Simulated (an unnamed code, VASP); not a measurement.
Two plane-wave programs on Mo

INCAR

```
SYSTEM = Mo
ALGO = Fast
EDIFF = 1E-6
ENCUT = 520
GGA = PS
ISIF = 2
ISMEAR = 0
LASPH = .TRUE.
LCHARG = .FALSE.
LREAL = .FALSE.
LWAVE = .FALSE.
NBANDS = 66
NELM = 80
PREC = Accurate
SIGMA = 0.15
```

File KPOINTS:

```
k-points
0
G
  12 12 12
  0 0 0
```

Contents of POSCAR:

```
Mo
1.0
   -3.1420000000     -3.1420000000      3.1420000000
   -3.1420000000      3.1420000000     -3.1420000000
    3.1420000000     -3.1420000000     -3.1420000000
Mo
8
Direct
    0.5190961171      0.5190961171      0.5000000000
    0.0000000000      0.5000000000      0.5000000000
    0.5000000000      0.0000000000      0.5000000000
    0.0000000000      0.0000000000      0.5000000000
    0.5000000000      0.5000000000      0.0000000000
    0.0000000000      0.5000000000      0.0000000000
    0.5000000000      0.0000000000      0.0000000000
    0.0000000000      0.0000000000      0.0000000000
```

Input for the unnamed code:

```yaml
crystal:
  lattice:
    - [-3.142, -3.142, 3.142]
    - [-3.142, 3.142, -3.142]
    - [3.142, -3.142, -3.142]
  atoms:
    - { symbol: Mo, position: [0.5190961171, 0.5190961171, 0.5] }
    - { symbol: Mo, position: [0.0, 0.5, 0.5] }
    - { symbol: Mo, position: [0.5, 0.0, 0.5] }
    - { symbol: Mo, position: [0.0, 0.0, 0.5] }
    - { symbol: Mo, position: [0.5, 0.5, 0.0] }
    - { symbol: Mo, position: [0.0, 0.5, 0.0] }
    - { symbol: Mo, position: [0.5, 0.0, 0.0] }
    - { symbol: Mo, position: [0.0, 0.0, 0.0] }
basis:
  ecutwfc: 420
kpoints:
  mp_grid: { grid: [12, 12, 12] }
hamiltonian:
  xc: pbesol
scf:
  occupations: { method: gaussian, width: 0.15 }
output:
  forces: true
  stress: true
  eigenvalues: true
```

Alike in both runs: task single point; functional PBEsol; k mesh 12 × 12 × 12; occupations gaussian, width 0.15 eV; no spin polarisation.

```csv
,VASP,unnamed code
version,VASP 6.6.1,unnamed code
potentials or method,"VASP PAW PBE potentials, release 64 (Mo_sv)","scalar-relativistic, plane waves, PAW"
plane-wave cutoff (eV),520,420
valence electrons in the cell,112,112
```

|  | VASP | unnamed code | unnamed code less VASP |
| --- | --- | --- | --- |
| gap on the k mesh at the Fermi level (eV) | none | none | - |
| pressure (GPa) | -2.3 | -2.8 | -0.52 |
| traceless stress, the component that is largest in VASP (GPa) | 0.39 | 0.40 | +0.003 |
| rms of the force components (eV/Å) | 0.367 | 0.363 | -0.0034 |

VASP's potentials were made for PBE, not for PBEsol. Atom by atom the forces differ by 0.004 eV/Å (rms over components). A gap of «none» marks a metal or a gap that the smearing closes. With one functional, cell and mesh, what is left measures potentials, basis and numerics.

Run times:

|  | unnamed code | VASP |
| --- | --- | --- |
| wall time | 12 s | not given |
| run on | 2 threads | 1 core |
| processor | AMD EPYC 9R45 (Zen 5) | Intel Xeon 6975P-C (Granite Rapids) |
| launch command | `dft run input.yaml --threads 2 --pin off --max-ram 5120MiB --backend cpu --events-out ev --progress --plain --runs-dir out` | `mpirun -np 1 vasp_std > vasp.out` |

Each run was timed once on a host shared with other jobs, which can slow it. A run may also have computed things that aren't shown. The unnamed code was a development build.
